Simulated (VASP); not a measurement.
Here is a VASP 6.6.1 calculation.

The input INCAR:

```
PREC = Accurate
ENCUT = 520
EDIFF = 1E-6
ISMEAR = -1
SIGMA = 0.01
LREAL = Auto
LASPH = T
NELM = 60
ALGO = Normal
ISIF = 2
LWAVE = F
LCHARG = T
GGA = PE
LELF = T
LVHAR = T
NBANDS = 125
```

Contents of KPOINTS:

```
Automatic mesh
0
Gamma
  1 1 1
  0.25 0.25 0.25
```

File POSCAR:

```
Si18CN24
1.0
    7.6633883300      0.0000000000      0.0000000000
   -3.8316941700      6.6366889800      0.0000000000
    0.0000000000      0.0000000000      8.7784169900
Si N C
18 24 1
Direct
    0.2318260236      0.8253951656      0.2483216510
    0.4023433372      0.2305012341      0.0837152075
    0.8226685100      0.5937799725      0.0838081628
    0.1718260360      0.4066490095      0.2501438474
    0.5900555672      0.7684410126      0.2492840113
    0.7659618294      0.1741949944      0.0837171441
    0.2449886431      0.8519555485      0.5833026622
    0.4057277481      0.2350245740      0.4153821816
    0.8133381823      0.5891400082      0.4117576101
    0.1766739271      0.4129990133      0.5836397389
    0.5930489170      0.7714559196      0.5836793816
    0.7672507679      0.1738767635      0.4170024054
    0.2315466047      0.8253585510      0.9189630669
    0.4053982441      0.2349561664      0.7520211227
    0.8131345913      0.5888805415      0.7558579192
    0.1718185518      0.4067817564      0.9172032964
    0.5900230311      0.7684578885      0.9180421720
    0.7672346757      0.1738722431      0.7504146827
    0.3305103232      0.6658433163      0.2478743038
    0.6633066317      0.3326899914      0.0837678366
    0.9668746588      0.6710201447      0.2510423010
    0.2951961468      0.9694175845      0.0836264671
    0.6674999327      0.6998839352      0.0836777292
    0.3266086437      0.3001421350      0.2495970518
    0.0277072304      0.3320129972      0.0836633758
    0.7016464422      0.0301853832      0.2499946178
    0.3313474843      0.6746852253      0.5836024884
    0.6654007758      0.3328014928      0.4153060858
    0.9560885429      0.6718875954      0.5839542603
    0.3196761429      0.9764258984      0.4061069330
    0.6596904043      0.6948962071      0.4152301040
    0.3364636125      0.3084414542      0.5836332457
    0.0297190398      0.3341319756      0.4178191813
    0.6933954913      0.0318368091      0.5837092275
    0.3305694238      0.6660155408      0.9193679235
    0.6649950860      0.3324499621      0.7522559030
    0.9667882948      0.6709405870      0.9165253837
    0.3175224032      0.9759438810      0.7608214565
    0.6597665226      0.6949698884      0.7522380183
    0.3265421117      0.3002183779      0.9178359845
    0.0296950570      0.3341518650      0.7495622511
    0.7011927783      0.0301627816      0.9173021752
    0.0306127257     -0.0980234273      0.5835367591
```

Potentials or basis: VASP PAW PBE potentials, release 64 (Si, N, C).

The run is started by

```console
$ cat potpaw_PBE.64/Si/POTCAR potpaw_PBE.64/N/POTCAR potpaw_PBE.64/C/POTCAR > POTCAR
$ mpirun -np 1 vasp_std > vasp.out
```

Question: Estimate the pressure.

Answer: 2.1 GPa.

Question: What does it give for the band gap on the k mesh?

Answer: 0.38 eV.

Question: Estimate the largest force.

Answer: 0.167 eV/Å.

Stress tensor (GPa, compression positive):
```
 1.19  1.10 -0.06
 1.10  2.87 -0.02
-0.06 -0.02  2.38
```

The PBE single point behind this (43 atoms in its input) took 9.4 min of wall time on one MPI rank of Intel Xeon 6975P-C (Granite Rapids). The host was shared with other jobs, which can slow a run.
